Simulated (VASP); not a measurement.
Wanted: the native input for a VASP 6.6.1 run.

- Task: single point
- Functional: r2SCAN
- Potentials or basis: VASP PAW PBE potentials, release 64 (Zr_sv)
- Cutoff: 550 eV
- k mesh: 12 × 12 × 7
- Occupations: fermi-dirac, width 0.03 eV
- Spin: collinear spin
- Starting moments: [0.2, 0.2] μB
- Fixed moment: 0.4 μB
- Dipole correction: no
- Further INCAR settings: ALGO = Normal; EDIFF = 1e-06; NBANDS = 23

Crystal: Zr.

```
CELL_PARAMETERS angstrom
3.23200 0.00000 0.00000
-1.61600 2.79899 0.00000
0.00000 0.00000 5.14700
ATOMIC_POSITIONS crystal
Zr 0.33333 0.66667 0.25000
Zr 0.66667 0.33333 0.75000
```

These files were run (other wordings do the same):

POSCAR

```
Zr
1.0
    3.2320000000      0.0000000000      0.0000000000
   -1.6160000000      2.7989941050      0.0000000000
    0.0000000000      0.0000000000      5.1470000000
Zr
2
Direct
    0.3333333333      0.6666666667      0.2500000000
    0.6666666667      0.3333333333      0.7500000000
```

INCAR.step1

```
ALGO = Normal
EDIFF = 1E-5
ENCUT = 550
GGA = PE
GGA_COMPAT = F
ISMEAR = -1
ISPIN = 2
LASPH = T
LCHARG = F
LMAXMIX = 4
LREAL = F
LWAVE = T
MAGMOM = 0.2 0.2
NBANDS = 23
NELM = 200
NUPDOWN = 0.4
PREC = Accurate
SIGMA = 0.03
```

INCAR.step2

```
ALGO = Normal
EDIFF = 1E-6
ENCUT = 550
GGA_COMPAT = F
ISIF = 2
ISMEAR = -1
ISPIN = 2
ISTART = 1
LASPH = T
LCHARG = F
LMAXMIX = 4
LMIXTAU = T
LORBIT = 11
LREAL = F
LWAVE = F
MAGMOM = 0.2 0.2
METAGGA = R2SCAN
NBANDS = 23
NELM = 200
NUPDOWN = 0.4
PREC = Accurate
SIGMA = 0.03
```

KPOINTS

```
k-points
0
Gamma
  12 12 7
```

Potentials or basis: VASP PAW PBE potentials, release 64 (Zr_sv).

Command:

```sh
$ cat potpaw_PBE.64/Zr_sv/POTCAR > POTCAR
$ cp INCAR.step1 INCAR
$ mpirun -np 1 vasp_std > vasp.out
$ cp INCAR.step2 INCAR
$ mpirun -np 1 vasp_std > vasp.out
```

It gave:

```json
{
  "Pressure": "0.9 GPa",
  "Net moment": "0.40 μB per cell",
  "Site moments": "Zr +0.11 μB",
  "Valence electrons inside the program's atomic spheres": "Zr 9.78"
}
```

Caveat: the PAW data sets were made with another functional, which shifts forces and pressure a little; the total moment is fixed, so each spin has its own Fermi level and the state may be an excited one.

Run time: 22 min on 1 thread of Oxide Virtual Turin-like Processor, with other jobs on the host, peak memory 0.25 GiB.
